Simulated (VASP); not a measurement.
# MgZn7Si8P16 (P1) in VASP: notebook, part 2 of 2

VASP 6.6.1.

## Step 3: Single point, PBEsol

INCAR

```
SYSTEM = MgZn7Si8P16
PREC = Accurate
ENCUT = 500
EDIFF = 1E-6
ISMEAR = -1
SIGMA = 0.05
LREAL = Auto
LASPH = .TRUE.
NELM = 120
ALGO = Normal
ISIF = 2
LWAVE = .FALSE.
LCHARG = .FALSE.
GGA = PS
ISYM = -1
NBANDS = 236
GGA_COMPAT = .FALSE.
```

KPOINTS

```
explicit points
1
Reciprocal
  0.25000000   0.25000000   0.25000000 1
```

POSCAR

```
MgZn7Si8P16
1.0
   10.7779714078     -0.0000539210     -0.0000140525
   -0.0000539099     10.7801865201     -0.0000140526
   -0.0000129768     -0.0000129795     10.4418475707
Zn Mg Si P
14 2 16 32
Direct
    0.9996170000      0.0002130000      0.0004670000
    0.9996560000      0.4998720000      0.0009040000
    0.4995110000      0.0004800000      0.0010350000
    0.9997160000      0.2482340000      0.2503620000
    0.0002970000      0.7498020000      0.2506290000
    0.5024420000      0.2500860000      0.2507430000
    0.4995030000      0.7497940000      0.2508200000
    0.2511710000      0.9993610000      0.7507570000
    0.2483050000      0.4990770000      0.7507000000
    0.7505500000      0.9991150000      0.7505230000
    0.7512930000      0.5008090000      0.7505240000
    0.2497860000      0.7499470000      0.5011370000
    0.7494450000      0.2504320000      0.5007210000
    0.7488080000      0.7501900000      0.5004410000
    0.4980520000      0.4992710000      0.9996840000
    0.2498310000      0.2503630000      0.4994570000
    0.9979550000      0.9977190000      0.5001530000
    0.9975330000      0.5031620000      0.5006880000
    0.5030490000      0.9976740000      0.4977650000
    0.5029940000      0.5027830000      0.5007040000
    0.2506970000      0.9978470000      0.2484660000
    0.2475480000      0.5027640000      0.2499490000
    0.7505340000      0.0003150000      0.2497820000
    0.7527630000      0.5008430000      0.2509000000
    0.2479100000      0.2476810000      0.0003530000
    0.2478090000      0.7531740000      0.9977770000
    0.7531120000      0.2476980000      0.0005310000
    0.7528040000      0.7526290000      0.0004420000
    0.9981170000      0.2498330000      0.7508250000
    0.0002930000      0.7505840000      0.7498190000
    0.5032800000      0.2481280000      0.7497100000
    0.5000470000      0.7531810000      0.7487680000
    0.1314810000      0.1224750000      0.1253620000
    0.1323260000      0.6266920000      0.1229010000
    0.6330570000      0.1250580000      0.1247900000
    0.6396090000      0.6302780000      0.1295070000
    0.1105370000      0.1189680000      0.6299210000
    0.1171190000      0.6245410000      0.6253990000
    0.6180990000      0.1225680000      0.6234790000
    0.6186100000      0.6267770000      0.6264120000
    0.3593010000      0.3686600000      0.1318420000
    0.3670900000      0.8732610000      0.1235590000
    0.8682430000      0.3737630000      0.1254250000
    0.8692350000      0.8763300000      0.1253960000
    0.3810280000      0.1105150000      0.3691660000
    0.3745330000      0.6173770000      0.3754410000
    0.8741230000      0.1170100000      0.3757870000
    0.8735950000      0.6195970000      0.3762010000
    0.1175130000      0.3905290000      0.3706650000
    0.1251210000      0.8820450000      0.3753850000
    0.6257610000      0.3838410000      0.3748610000
    0.6267580000      0.8805190000      0.3737010000
    0.1237930000      0.3662740000      0.8752830000
    0.1228580000      0.8698600000      0.8743890000
    0.6319410000      0.3603560000      0.8710730000
    0.6247480000      0.8680940000      0.8759260000
    0.3907280000      0.3806160000      0.6310920000
    0.3831810000      0.8762880000      0.6230930000
    0.8820120000      0.3754900000      0.6247350000
    0.8808820000      0.8727800000      0.6245930000
    0.3752520000      0.1327110000      0.8748360000
    0.3686600000      0.6401560000      0.8685290000
    0.8758240000      0.1307410000      0.8756490000
    0.8756370000      0.6331580000      0.8754560000
```

Potentials or basis: VASP PAW PBE potentials, release 64 (Zn, Mg, Si, P).

Command:

```console
cat potpaw_PBE.64/Zn/POTCAR potpaw_PBE.64/Mg/POTCAR potpaw_PBE.64/Si/POTCAR potpaw_PBE.64/P/POTCAR > POTCAR
mpirun -np 1 vasp_std > vasp.out
```

OUTCAR:

```text
SYSTEM = MgZn7Si8P16
   PREC = Accurate
   ENCUT = 500
   EDIFF = 1E-6
   ISMEAR = -1
   LREAL = Auto
   LASPH = .TRUE.
   NELM = 120
   ISIF = 2
   GGA = PS
   ISYM = -1

 ion  position               nearest neighbor table
   1  1.000  0.000  0.000-  33 2.34  63 2.34  44 2.34  54 2.34
   2  1.000  0.500  0.001-  34 2.35  43 2.35  64 2.36  53 2.36
   3  0.500  0.000  0.001-  35 2.35  42 2.36  61 2.36  56 2.36
   4  1.000  0.248  0.250-  43 2.35  49 2.35  47 2.36  33 2.36
   5  0.000  0.750  0.251-  50 2.35  48 2.36  34 2.36  44 2.36
   6  0.502  0.250  0.251-  45 2.35  51 2.35  35 2.35  41 2.36
[... 56 lines left out ...]
  63  0.876  0.131  0.876-  27 2.24  29 2.25   1 2.34  10 2.35
  64  0.876  0.633  0.875-  28 2.26  30 2.26  11 2.35   2 2.36

IMPORTANT INFORMATION: All symmetrisations will be switched off!
NOSYMM: (Re-)initialisation of all symmetry stuff for point group C_1.

----------------------------------------------------------------------------------------

                                     Primitive cell
[... 226 lines left out ...]
 Fermi energy:         5.2540175837

 k-point     1 :       0.2500    0.2500    0.2500
  band No.  band energies     occupation
      1      -8.2759      2.00000
      2      -7.8981      2.00000
      3      -7.8650      2.00000
      4      -7.7801      2.00000
      5      -7.5564      2.00000
      6      -7.5430      2.00000
[... 202 lines left out ...]
    209       7.0184      0.00000
    210       7.0897      0.00000
 [bands above 210 left out]

------------------------ aborting loop because EDIFF is reached ----------------------------------------

  FORCE on cell =-STRESS in cart. coord.  units (eV):
  Direction    XX          YY          ZZ          XY          YZ          ZX
  --------------------------------------------------------------------------------------
  -------------------------------------------------------------------------------------
  Total        1.0032436      1.0078355      1.0162957     -5.1352933     -5.1421893     -5.1909449
  in kB        1.3248794      1.3309435      1.3421158     -6.7816471     -6.7907538     -6.8551404
  external PRESSURE =       1.3326462 kB  Pullay stress =       0.0000000 kB

 VOLUME and BASIS-vectors are now :
 -----------------------------------------------------------------------------
  energy-cutoff  :      500.00
  volume of cell :     1213.22
      direct lattice vectors                 reciprocal lattice vectors
    10.777971408 -0.000053921 -0.000014052     0.092781838  0.000000464  0.000000115
    -0.000053910 10.780186520 -0.000014053     0.000000464  0.092762773  0.000000115
    -0.000012977 -0.000012979 10.441847571     0.000000125  0.000000125  0.095768492

 POSITION                                       TOTAL-FORCE (eV/Angst)
 -----------------------------------------------------------------------------------
     10.77384      0.00224      0.00486         0.001703     -0.001752      0.000103
     10.77424      5.38866      0.00942         0.000827     -0.001989     -0.000862
      5.38372      0.00515      0.01080         0.003246     -0.000967      0.000103
     10.77489      2.67595      2.61422         0.001157      0.003204      0.000354
      0.00316      8.08300      2.61702        -0.000046     -0.000051      0.000040
      5.41529      2.69594      2.61821        -0.003217      0.002383      0.001562
[... 56 lines left out ...]
      9.43959      1.40935      9.14338        -0.005256      0.017520      0.000907
      9.43755      6.82550      9.14136         0.002157      0.012474     -0.000534
 -----------------------------------------------------------------------------------
    total drift:                               -0.017715      0.003181     -0.000348

  FREE ENERGIE OF THE ION-ELECTRON SYSTEM (eV)
  ---------------------------------------------------
  free  energy   TOTEN  =      -322.5944287178 eV

  energy  without entropy=     -322.5944286433  energy(sigma->0) =     -322.59442868
```

stdout:

```text
POSCAR found type information on POSCAR ZnMgSiP
 POSCAR found :  4 types and      64 ions
 scaLAPACK will be used
 -----------------------------------------------------------------------------
|                                                                             |
|                                                                             |
|     You enforced a specific xc type in the INCAR file but a different       |
[... 26 lines left out ...]
 -----------------------------------------------------------------------------

 LDA part: xc-table for (Slater+PW92), standard interpolation
 POSCAR, INCAR and KPOINTS ok, starting setup
 FFT: planning ... GRIDC
 FFT: planning ... GRID_SOFT
 FFT: planning ... GRID
 WAVECAR not read
 entering main loop
```

It took 19 min on 1 thread of Intel Xeon Platinum 8375C at 2.90GHz (Ice Lake), shared host; peak memory 1.1 GiB.

What came out:

- Free energy: -322.5944 eV
- Pressure: 0.1 GPa
- Largest force: 0.021 eV/Å
- Band gap on the k mesh: 1.81 eV

Forces in eV/Å, atoms in the order of the input:
```
Zn   0.002 -0.002  0.000
Zn   0.001 -0.002 -0.001
Zn   0.003 -0.001  0.000
Zn   0.001  0.003  0.000
Zn   0.000  0.000  0.000
Zn  -0.003  0.002  0.002
Zn  -0.001  0.003  0.000
Zn   0.000  0.000  0.000
Zn   0.004  0.003  0.001
Zn   0.000  0.001  0.002
Zn  -0.002  0.002 -0.001
Zn   0.000 -0.003 -0.001
Zn   0.001  0.000  0.000
Zn   0.004 -0.003  0.001
Mg  -0.004 -0.005 -0.010
Mg   0.000 -0.003 -0.006
Si   0.003  0.002  0.003
Si   0.001 -0.003  0.006
Si   0.000  0.008  0.005
Si  -0.006 -0.002  0.000
Si  -0.002  0.005 -0.004
Si  -0.004  0.002 -0.002
Si  -0.002 -0.003 -0.002
Si  -0.009  0.001 -0.002
Si   0.004  0.005  0.004
Si   0.003 -0.004  0.005
Si  -0.003  0.000  0.008
Si  -0.006 -0.005  0.005
Si   0.006  0.003 -0.004
Si  -0.006 -0.007 -0.003
Si  -0.003  0.001 -0.007
Si  -0.001  0.001 -0.007
P    0.016  0.005  0.003
P    0.019 -0.003 -0.001
P    0.012  0.001 -0.005
P    0.011 -0.005 -0.002
P   -0.009  0.009 -0.005
P   -0.012  0.000 -0.001
P   -0.020  0.003 -0.002
P   -0.016 -0.004  0.005
P   -0.005  0.005 -0.007
P   -0.016  0.000  0.000
P   -0.014  0.003  0.001
P   -0.016  0.001  0.001
P   -0.007 -0.007  0.010
P    0.000 -0.015  0.003
P    0.003 -0.011  0.000
P    0.007 -0.017  0.001
P    0.009  0.005  0.006
P   -0.002  0.011  0.000
P    0.004  0.018 -0.001
P   -0.005  0.016 -0.005
P    0.001 -0.016  0.002
P    0.007 -0.015 -0.002
P   -0.007 -0.009  0.010
P    0.001 -0.012  0.000
P    0.008 -0.005 -0.008
P    0.017 -0.001 -0.005
P    0.015 -0.004  0.001
P    0.015  0.004  0.000
P   -0.004  0.011 -0.001
P    0.012  0.005  0.010
P   -0.005  0.018  0.001
P    0.002  0.012 -0.001
```

Levels at points of the mesh, in eV from the valence-band top:
| k point | band 196 | band 197 | band 198 | band 199 | band 200 | band 201 |
| --- | --- | --- | --- | --- | --- | --- |
| (0.25, 0.25, 0.25) | -0.24 | -0.13 | 0.00 | 1.81 | 1.85 | 1.87 |

Caveat: the PAW data sets were made with another functional, which shifts forces and pressure a little; a shifted mesh leaves out Γ, where band edges can lie.
